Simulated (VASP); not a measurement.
Input of a VASP 6.6.1 run:

The input POSCAR:

```
Ga
1.0
    1.2325000000     -3.4552500000      0.0000000000
    1.2325000000      3.4552500000      0.0000000000
    0.0000000000      0.0000000000      3.1700000000
Ga
2
Direct
    0.8670000000      0.1330000000      0.2500000000
    0.1330000000      0.8670000000      0.7500000000
```

The input INCAR.step1:

```
SYSTEM = Ga
  PREC = Accurate
  ENCUT = 520
  ISMEAR = 0
  SIGMA = 0.15
  LREAL = .FALSE.
  LASPH = .TRUE.
  NELM = 60
  NBANDS = 20
  GGA = PE
  ALGO = Normal
  EDIFF = 1E-4
  LWAVE = .TRUE.
  LCHARG = .FALSE.
```

The input INCAR.step2:

```
SYSTEM = Ga
  PREC = Accurate
  ENCUT = 520
  EDIFF = 1E-6
  ISMEAR = 0
  SIGMA = 0.15
  LREAL = .FALSE.
  LASPH = .TRUE.
  NELM = 60
  ALGO = Normal
  ISIF = 2
  LWAVE = .FALSE.
  LCHARG = .FALSE.
  METAGGA = R2SCAN
  LMIXTAU = .TRUE.
  NBANDS = 20
  ISTART = 1
```

The input KPOINTS:

```
regular mesh
0
G
  18 18 16
  0 0 0
```

Potentials or basis: VASP PAW PBE potentials, release 64 (Ga_d).

Command:

```console
$ cat potpaw_PBE.64/Ga_d/POTCAR > POTCAR
$ cp INCAR.step1 INCAR
$ mpirun -np 1 vasp_std > vasp.out
$ cp INCAR.step2 INCAR
$ mpirun -np 1 vasp_std > vasp.out
```

Predict the band gap on the k mesh.

zero (bands 13 and 14 overlap by 10.52 eV).

Predict the largest force.

0.135 eV/Å.

Predict the pressure.

39.1 GPa.

Stress tensor (GPa, compression positive):
```
39.38  0.00  0.00
 0.00 43.99  0.00
 0.00  0.00 33.86
```

Caveat: the cell differs from its parent crystal (strain -0.1500 x Voigt [1, 1, 0, 0, 0, 0]); the stress differs along the axes, from 34 to 44 GPa; the PAW data sets were made with another functional, which shifts forces and pressure a little.

Time and hardware: the r2SCAN single point behind this (2 atoms in its input) took 10 min on one MPI rank of Intel Xeon 6975P-C (Granite Rapids). The host was shared with other jobs.
